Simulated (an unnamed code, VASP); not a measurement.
AgBr in VASP and in the unnamed code

Contents of INCAR:

```
PREC     = Accurate       # precision mode
ENCUT    = 400            # plane-wave cutoff, eV
EDIFF    = 1E-8           # SCF threshold, eV
ISMEAR   = -1             # smearing method
SIGMA    = 0.02           # smearing width, eV
LREAL    = F              # projectors in reciprocal space
LASPH    = T              # aspherical terms in the spheres
NELM     = 120            # most SCF steps
ALGO     = Normal         # electronic algorithm
ISIF     = 2              # what is computed and relaxed
LWAVE    = F              # write WAVECAR
LCHARG   = F              # write CHGCAR
GGA      = PE             # functional
LEFG     = T            
NBANDS   = 16             # bands
GGA_COMPAT= F
```

The input KPOINTS:

```
Automatic mesh
0
Gamma
  7 7 7
```

The input POSCAR:

```
AgBr
1.0
    0.0000000000      2.8371244466      2.8371244466
    2.8371244466      0.0000000000      2.8371244466
    2.8371244466      2.8371244466      0.0000000000
Ag Br
1 1
Direct
    0.5000000000      0.5000000000      0.5000000000
    0.0000000000      0.0000000000      0.0000000000
```

Input for the unnamed code:

```yaml
crystal:
  lattice:
    - [0.0, 2.8371244466, 2.8371244466]
    - [2.8371244466, 0.0, 2.8371244466]
    - [2.8371244466, 2.8371244466, 0.0]
  atoms:
    - { symbol: Ag, position: [0.5, 0.5, 0.5] }
    - { symbol: Br, position: [0.0, 0.0, 0.0] }
kpoints:
  mp_grid: { grid: [7, 7, 7] }
scf:
  occupations: { method: fermi_dirac, width: 0.02 }
hamiltonian:
  xc: pbe
  pseudopotentials: { kind: paw }
output:
  forces: true
  stress: true
  eigenvalues: true
  efg: { contact_densities: true }
```

Change from the starting cell: volume scaled by 0.95, PAW files.

Alike in both runs: task electric field gradients; functional PBE; k mesh 7 × 7 × 7; occupations fermi-dirac, width 0.02 eV; no spin polarisation.

|  | VASP | unnamed code |
| --- | --- | --- |
| version | VASP 6.6.1 | unnamed code |
| potentials or method | VASP PAW PBE potentials, release 64 (Ag, Br) | PAW with the unnamed code's default frozen-core files, scalar-relativistic |
| plane-wave cutoff (eV) | 400 | 420 |
| valence electrons in the cell | 18 | 26 |

The unnamed code gave:

| Item | Value |
| --- | --- |
| gap on the k mesh at the Fermi level (eV) | 0.75 |
| pressure (GPa) | 4.3 |

Task: What did VASP give for the same quantities?

Result: gap on the k mesh at the Fermi level (eV): 0.75; pressure (GPa): 4.0.

VASP's potentials hold 18 valence electrons a cell and the unnamed code's 26, so a difference there can come from the potentials and not from the codes.

Run times:

|  | VASP | unnamed code |
| --- | --- | --- |
| wall time | not given | 2.9 s |
| run on | 1 core | 1 thread |
| processor | Intel Xeon 6975P-C (Granite Rapids) | Arm Neoverse V1 |
| launch command | `mpirun -np 1 vasp_std > vasp.out` | `dft run input.yaml --threads 1 --pin off --max-ram 2048MiB --backend cpu --events-out ev --progress --plain --runs-dir out` |

Each time is that of a single run on a shared host, so it is rough. A time includes anything else that the run computed. The unnamed code was a development build.
